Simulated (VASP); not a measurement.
Set up this calculation in VASP 6.6.1, as the native input.

```yaml
Task: single point
Functional: LDA
Potentials_or_basis: VASP PAW LDA potentials, release 64 (Mg, Se)
Cutoff: 600 eV
k_mesh: 6 × 6 × 6
Occupations: gaussian, width 0.05 eV
Spin: no spin polarisation
Dipole_correction: no
Further_INCAR_settings: ALGO = Normal; EDIFF = 1e-06; NBANDS = 11
```

The structure of MgSe lies in POSCAR:

```
MgSe
1.0
    3.3376942735      0.0000000000      0.0000000000
    0.0000000000      3.3376942735      0.0000000000
    0.0000000000      0.0000000000      3.3376942735
Mg Se
1 1
Direct
    0.0000000000      0.0000000000      0.0000000000
    0.5000000000      0.5000000000      0.5000000000
```

One way to write it, as run:

INCAR

```
SYSTEM = MgSe
  ALGO = Normal
  EDIFF = 1E-6
  ENCUT = 600
  GGA_COMPAT = .False.
  ISIF = 2
  ISMEAR = 0
  LASPH = .True.
  LCHARG = .True.
  LELF = .True.
  LREAL = .False.
  LVHAR = .True.
  LWAVE = .False.
  NBANDS = 11
  NELM = 120
  PREC = Accurate
  SIGMA = 0.05
```

KPOINTS

```
k-points
0
Gamma
  6 6 6
  0 0 0
```

Potentials or basis: VASP PAW LDA potentials, release 64 (Mg, Se).

Run with:

```bash
$ cat potpaw_LDA.64/Mg/POTCAR potpaw_LDA.64/Se/POTCAR > POTCAR
$ mpirun -np 1 vasp_std > vasp.out
```

Results of the run:

```yaml
Pressure: 2.1 GPa
Band_gap_on_the_k_mesh: zero (bands 4 and 5 overlap by 0.95 eV)
```

It took 13 s on 1 thread of Intel(R) Xeon(R) Platinum 8259CL CPU @ 2.50GHz (Skylake/Cascade Lake) (shared host), peak memory 0.14 GiB.
